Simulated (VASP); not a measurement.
# CrO2 (P4_2/mnm) in VASP: single point with PBE

Aim: the single point of CrO2 with PBE.

Program: VASP 6.6.1. These are calculated values, not measurements. Logs are shortened: lines on timing, memory, paths and dates and some standing lists are left out, and cuts for length are marked.

## (1) The cell of the first run

The structure is tetragonal, space group P4_2/mnm (No. 136). The conventional cell has a = 4.444 Å, b = 4.444 Å, c = 2.921 Å, α = 90.00°, β = 90.00°, γ = 90.00°. Cr (site symmetry mmm) has 6 O at 1.91 Å within 2.5 Å. O (site symmetry m2m) has 3 Cr at 1.91 Å and 1 O at 2.47 Å within 2.5 Å.

## (2) Single point, PBE, collinear spin, ferromagnetic start

INCAR reads:

```
ALGO = Normal
EDIFF = 1E-6
ENCUT = 700
GGA = PE
GGA_COMPAT = False
ISIF = 2
ISMEAR = 0
ISPIN = 2
LASPH = True
LCHARG = False
LMAXMIX = 4
LORBIT = 11
LREAL = False
LWAVE = False
MAGMOM = 2 2 0 0 0 0
NBANDS = 39
NELM = 200
PREC = Accurate
SIGMA = 0.05
```

KPOINTS reads:

```
k-points
0
Gamma
  4 4 6
```

POSCAR reads:

```
CrO2
1.0
    4.4437288630      0.0000000000      0.0000000000
    0.0000000000      4.4437288630      0.0000000000
    0.0000000000      0.0000000000      2.9211410339
Cr O
2 4
Direct
    0.0000000000      0.0000000000      0.0000000000
    0.5000000000      0.5000000000      0.5000000000
    0.3036891529      0.3036891529      0.0000000000
    0.1963108471      0.8036891529      0.5000000000
    0.6963108471      0.6963108471      0.0000000000
    0.8036891529      0.1963108471      0.5000000000
```

Potentials or basis: VASP PAW PBE potentials, release 64 (Cr_sv, O).

Command:

```
> cat potpaw_PBE.64/Cr_sv/POTCAR potpaw_PBE.64/O/POTCAR > POTCAR
> mpirun -np 1 vasp_std > vasp.out
```

OUTCAR:

```text
EDIFF = 1E-6
   ENCUT = 700
   GGA = PE
   ISIF = 2
   ISMEAR = 0
   ISPIN = 2
   LASPH = True
   LORBIT = 11
   LREAL = False
   NELM = 200
   PREC = Accurate

 ion  position               nearest neighbor table
   1  0.000  0.000  0.000-   3 1.91   5 1.91   4 1.91   6 1.91   4 1.91   6 1.91
   2  0.500  0.500  0.500-   4 1.91   6 1.91   5 1.91   3 1.91   3 1.91   5 1.91
   3  0.304  0.304  0.000-   1 1.91   2 1.91   2 1.91
   4  0.196  0.804  0.500-   2 1.91   1 1.91   1 1.91
   5  0.696  0.696  0.000-   1 1.91   2 1.91   2 1.91
   6  0.804  0.196  0.500-   2 1.91   1 1.91   1 1.91

  LATTYP: Found a simple tetragonal cell.
 ALAT       =     4.4437288630
 C/A-ratio  =     0.6573625718

  Lattice vectors:

 A1 = (   4.4437288630,   0.0000000000,   0.0000000000)
 A2 = (   0.0000000000,   4.4437288630,   0.0000000000)
 A3 = (   0.0000000000,   0.0000000000,   2.9211410339)

Analysis of symmetry for initial positions (statically):
=====================================================================
 Subroutine PRICEL returns:
 Original cell was already a primitive cell.

 Routine SETGRP: Setting up the symmetry group for a
 simple tetragonal supercell.

 Subroutine GETGRP returns: Found 16 space group operations
 (whereof  8 operations were pure point group operations)
 out of a pool of 16 trial point group operations.

The static configuration has the point symmetry D_2h.
 The point group associated with its full space group is D_4h.

Analysis of symmetry for dynamics (positions and initial velocities):
=====================================================================
 Subroutine PRICEL returns:
 Original cell was already a primitive cell.

 Routine SETGRP: Setting up the symmetry group for a
 simple tetragonal supercell.

 Subroutine GETGRP returns: Found 16 space group operations
 (whereof  8 operations were pure point group operations)
 out of a pool of 16 trial point group operations.

The dynamic configuration has the point symmetry D_2h.
 The point group associated with its full space group is D_4h.

Analysis of structural, dynamic, and magnetic symmetry:
=====================================================================
 Subroutine PRICEL returns:
 Original cell was already a primitive cell.

 Routine SETGRP: Setting up the symmetry group for a
 simple tetragonal supercell.

 Subroutine GETGRP returns: Found 16 space group operations
 (whereof  8 operations were pure point group operations)
 out of a pool of 16 trial point group operations.

The overall configuration has the point symmetry D_2h.
 The point group associated with its full space group is D_4h.

 Subroutine INISYM returns: Found 16 space group operations
 (whereof  8 operations are pure point group operations),
 and found     1 'primitive' translations

----------------------------------------------------------------------------------------

                                     Primitive cell

  volume of cell :      57.6830

  direct lattice vectors                    reciprocal lattice vectors
     4.443728863  0.000000000  0.000000000     0.225036232  0.000000000  0.000000000
     0.000000000  4.443728863  0.000000000     0.000000000  0.225036232  0.000000000
     0.000000000  0.000000000  2.921141034     0.000000000  0.000000000  0.342331982

  length of vectors
     4.443728863  4.443728863  2.921141034     0.225036232  0.225036232  0.342331982

  position of ions in fractional coordinates (direct lattice)
     0.000000000  0.000000000  0.000000000
     0.500000000  0.500000000  0.500000000
     0.303689153  0.303689153  0.000000000
     0.196310847  0.803689153  0.500000000
     0.696310847  0.696310847  0.000000000
     0.803689153  0.196310847  0.500000000

  ion indices of the primitive-cell ions
   primitive index   ion index
                 1           1
                 2           2
                 3           3
                 4           4
                 5           5
                 6           6

----------------------------------------------------------------------------------------

 KPOINTS: k-points

Automatic generation of k-mesh.
[... 45 lines left out ...]
  0.500000  0.250000  0.500000      4.000000
  0.500000  0.500000  0.500000      1.000000
   k-points           NKPTS =     24   k-points in BZ     NKDIM =     24   number of bands    NBANDS=     39
   number of dos      NEDOS =    301   number of ions     NIONS =      6
   total plane-waves  NPLWV =  44800
   dimension x,y,z NGX =    40 NGY =   40 NGZ =   28
   dimension x,y,z NGXF=    80 NGYF=   80 NGZF=   56
   ions per type =               2   4
   NGX,Y,Z   is equivalent  to a cutoff of  14.96, 14.96, 15.94 a.u.
   NGXF,Y,Z  is equivalent  to a cutoff of  29.93, 29.93, 31.87 a.u.
 SYSTEM =  unknown system
   PREC   = accura    normal or accurate (medium, high low for compatibility)
   ISTART =      0    job   : 0-new  1-cont  2-samecut
   ICHARG =      2    charge: 1-file 2-atom 10-const
   ISPIN  =      2    spin polarized calculation?
   LNONCOLLINEAR =      F non collinear calculations
   LSORBIT =      F    spin-orbit coupling
   LASPH  =      T    aspherical Exc in radial PAW
   ENCUT  =  700.0 eV  51.45 Ry    7.17 a.u.   9.59  9.59  6.30*2*pi/ulx,y,z
   NELM   =    200;   NELMIN=  2; NELMDL= -5     # of ELM steps
   EDIFF  = 0.1E-05   stopping-criterion for ELM
   LREAL  =      F    real-space projection
   EDIFFG = 0.1E-04   stopping-criterion for IOM
   NSW    =      0    number of steps for IOM
   IBRION =     -1    ionic relax: 0-MD 1-quasi-New 2-CG
   NFREE  =      0    steps in history (QN), initial steepest desc. (CG)
   ISIF   =      2    stress and relaxation
   ISYM   =      2    0-nonsym 1-usesym 2-fastsym
   POTIM  = 0.5000    time-step for ionic-motion
   TEBEG  =    0.0;   TEEND  =   0.0 temperature during run
   PSTRESS=    0.0 pullay stress
   NELECT =      52.0000    total number of electrons
   NUPDOWN=      -1.0000    fix difference up-down
   EMIN   =  10.00;   EMAX   =-10.00  energy-range for DOS
   EFERMI =   0.00;   METHOD = LEGACY
   ISMEAR =     0;   SIGMA  =   0.05  broadening in eV -4-tet -1-fermi 0-gaus
   EFERMI_NEDOS =   21; number of points for ismear=-14 and -15
   IALGO  =     38    algorithm
   IMIX   =      4    mixing-type and parameters
     AMIX     =   0.40;   BMIX     =  1.00
     AMIX_MAG =   1.60;   BMIX_MAG =  1.00
  volume/ion in A,a.u.               =       9.61        64.88
  Fermi-wavevector in a.u.,A,eV,Ry     =   1.581467  2.988539 34.028676  2.501037
  Thomas-Fermi vector in A             =   2.681538
   LORBIT       =     11    0 simple, 1 ext, 2 COOP (PROOUT), +10 PAW based schemes
   GGA     = PE    functional components
   LHFCALC =     F    Hartree Fock is set to
   AEXX    =    0.0000 exact exchange contribution
   IVDW    =     0    specifies the selected vdW correction
   LEPSILON=     F    determine dielectric tensor
   LRPA    =     F    only Hartree local field effects (RPA)
 spin polarized calculation
 Gauss-broadening in eV      SIGMA  =   0.05
  energy-cutoff  :      700.00
  volume of cell :       57.68
 maximum number of plane-waves:      2464
 NGX is ok and might be reduce to    40

 number of electron      51.9999977 magnetization       4.0000353

 Free energy of the ion-electron system (eV)
  ---------------------------------------------------
  ext. energy  EPLUGINS =         0.00000000
  ---------------------------------------------------
  free energy    TOTEN  =       -50.74070541 eV

  energy without entropy =      -50.73845006  energy(sigma->0) =      -50.73957773

 E-fermi :   6.7562     XC(G=0): -11.8619

 val. band max:        6.7464601957   @ k =   0.2500   0.0000   0.3333
 cond. band min:       6.8447816226   @ k =   0.2500   0.2500   0.3333
 fundamental gap:      0.0983214269
 Fermi energy:         6.7562310684

 spin component 1

 k-point     1 :       0.0000    0.0000    0.0000
  band No.  band energies     occupation
      1     -66.7180      1.00000
      2     -66.7128      1.00000
      3     -38.0879      1.00000
      4     -38.0879      1.00000
      5     -37.9719      1.00000
      6     -37.9719      1.00000
[... 973 lines left out ...]
     37      19.9858      0.00000
     38      19.9860      0.00000
 Fermi energy:         6.7562310684

 spin component 2

 k-point     1 :       0.0000    0.0000    0.0000
  band No.  band energies     occupation
      1     -64.4588      1.00000
      2     -64.4528      1.00000
      3     -36.0739      1.00000
      4     -36.0739      1.00000
      5     -35.7274      1.00000
      6     -35.7274      1.00000
[... 973 lines left out ...]
     37      20.6042      0.00000
     38      20.6133      0.00000
 [bands above 38 left out]

------------------------ aborting loop because EDIFF is reached ----------------------------------------

  FORCE on cell =-STRESS in cart. coord.  units (eV):
  Direction    XX          YY          ZZ          XY          YZ          ZX
  --------------------------------------------------------------------------------------
  -------------------------------------------------------------------------------------
  Total       -0.2662595     -0.2662595     -0.2849790      0.0000000      0.0000000      0.0000000
  in kB       -7.3955086     -7.3955086     -7.9154536      0.0000000      0.0000000      0.0000000
  external PRESSURE =      -7.5688236 kB  Pullay stress =       0.0000000 kB

 VOLUME and BASIS-vectors are now :
 -----------------------------------------------------------------------------
  energy-cutoff  :      700.00
  volume of cell :       57.68
      direct lattice vectors                 reciprocal lattice vectors
     4.443728863  0.000000000  0.000000000     0.225036232  0.000000000  0.000000000
     0.000000000  4.443728863  0.000000000     0.000000000  0.225036232  0.000000000
     0.000000000  0.000000000  2.921141034     0.000000000  0.000000000  0.342331982

 POSITION                                       TOTAL-FORCE (eV/Angst)
 -----------------------------------------------------------------------------------
      0.00000      0.00000      0.00000         0.000000      0.000000      0.000000
      2.22186      2.22186      1.46057         0.000000      0.000000      0.000000
      1.34951      1.34951      0.00000        -0.003003     -0.003003     -0.000000
      0.87235      3.57138      1.46057         0.003003     -0.003003      0.000000
      3.09422      3.09422      0.00000         0.003003      0.003003      0.000000
      3.57138      0.87235      1.46057        -0.003003      0.003003      0.000000
 -----------------------------------------------------------------------------------
    total drift:                                0.000000      0.000000     -0.000000

  FREE ENERGIE OF THE ION-ELECTRON SYSTEM (eV)
  ---------------------------------------------------
  free  energy   TOTEN  =       -50.7407054054 eV

  energy  without entropy=      -50.7384500589  energy(sigma->0) =      -50.73957773

 total charge

# of ion       s       p       d       tot
------------------------------------------
    1        2.152   6.050   3.360  11.562
    2        2.152   6.050   3.360  11.562
    3        1.567   3.466   0.000   5.033
    4        1.567   3.466   0.000   5.033
    5        1.567   3.466   0.000   5.033
    6        1.567   3.466   0.000   5.033
--------------------------------------------------
tot         10.574  25.963   6.720  43.257

 magnetization (x)

# of ion       s       p       d       tot
------------------------------------------
    1        0.012   0.012   1.928   1.953
    2        0.012   0.012   1.928   1.953
    3       -0.003  -0.073   0.000  -0.076
    4       -0.003  -0.073   0.000  -0.076
    5       -0.003  -0.073   0.000  -0.076
    6       -0.003  -0.073   0.000  -0.076
--------------------------------------------------
tot          0.014  -0.268   3.857   3.603
```

Run time: 3.8 min. Hardware: 1 thread of AMD EPYC 7R43 (Zen 3), shared host; peak memory 0.27 GiB.

Results:

```
Free energy                                           : -50.7407 eV
Pressure                                              : -0.8 GPa
Largest force                                         : 0.004 eV/Å
Band gap on the k mesh                                : zero (filled and empty bands overlap)
Net moment                                            : 4.00 μB per cell
Site moments                                          : Cr +1.95; O -0.08 μB
Valence electrons inside the program's atomic spheres : Cr 11.56; O 5.03
```

Forces on the atoms (eV/Å):
```
Cr   0.000  0.000  0.000
Cr   0.000  0.000  0.000
O   -0.003 -0.003  0.000
O    0.003 -0.003  0.000
O    0.003  0.003  0.000
O   -0.003  0.003  0.000
```

Caveat: semilocal functionals often make such compounds metallic where correlation or magnetic order opens a gap, which also shifts bond lengths; the run started ferromagnetic, and an antiferromagnetic order may lie lower in energy. With open d or f shells a metallic result of PBE can be an artefact of self-interaction; +U or a hybrid may open a gap.

The gap in the log of VASP goes by the Fermi energy; the results here count the filled bands.